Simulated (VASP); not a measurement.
Set up this calculation in VASP 6.6.1, as the native input.

| Quantity | Value |
| --- | --- |
| Task | single point |
| Functional | PBEsol |
| Potentials or basis | VASP PAW PBE potentials, release 64 (Cs_sv, I) |
| Cutoff | 500 eV |
| k mesh | 10 × 10 × 10 |
| Occupations | gaussian, width 0.01 eV |
| Spin | no spin polarisation |
| Dipole correction | no |
| Further INCAR settings | ALGO = Normal; EDIFF = 1e-06; NBANDS = 15 |

The structure of CsI lies in POSCAR:

```
CsI
1.0
    0.0000000000      2.7968127521      2.7968127521
    2.7968127521      0.0000000000      2.7968127521
    2.7968127521      2.7968127521      0.0000000000
Cs I
1 1
Direct
    0.0000000000      0.0000000000      0.0000000000
    0.5000000000      0.5000000000      0.5000000000
```

These files were run (other wordings do the same):

INCAR

```
PREC     = Accurate       # precision mode
ENCUT    = 500            # plane-wave cutoff, eV
EDIFF    = 1E-6           # SCF threshold, eV
ISMEAR   = 0              # smearing method
SIGMA    = 0.01           # smearing width, eV
LREAL    = False          # projectors in reciprocal space
LASPH    = True           # aspherical terms in the spheres
NELM     = 120            # most SCF steps
ALGO     = Normal         # electronic algorithm
ISIF     = 2              # what is computed and relaxed
LWAVE    = False          # write WAVECAR
LCHARG   = True           # write CHGCAR
GGA      = PS             # functional
LELF     = True           # ELF
LVHAR    = True         
NBANDS   = 15             # bands
GGA_COMPAT= False
```

KPOINTS

```
Automatic mesh
0
Gamma
  10 10 10
```

Potentials or basis: VASP PAW PBE potentials, release 64 (Cs_sv, I).

Launch:

```console
$ cat potpaw_PBE.64/Cs_sv/POTCAR potpaw_PBE.64/I/POTCAR > POTCAR
$ mpirun -np 1 vasp_std > vasp.out
```

Results of the run:

The pressure is 91.4 GPa and the band gap on the k mesh is zero (band 8 reaches 9.89 eV, above the bottom of band 9 at 8.99 eV).

Caveat: the PAW data sets were made with another functional, which shifts forces and pressure a little; spin-orbit coupling is left out, which moves the levels of the heavy elements.

Wall time 24 s on 1 thread of Intel(R) Xeon(R) 6975P-C (Granite Rapids), with other jobs on the host, peak memory 0.18 GiB.
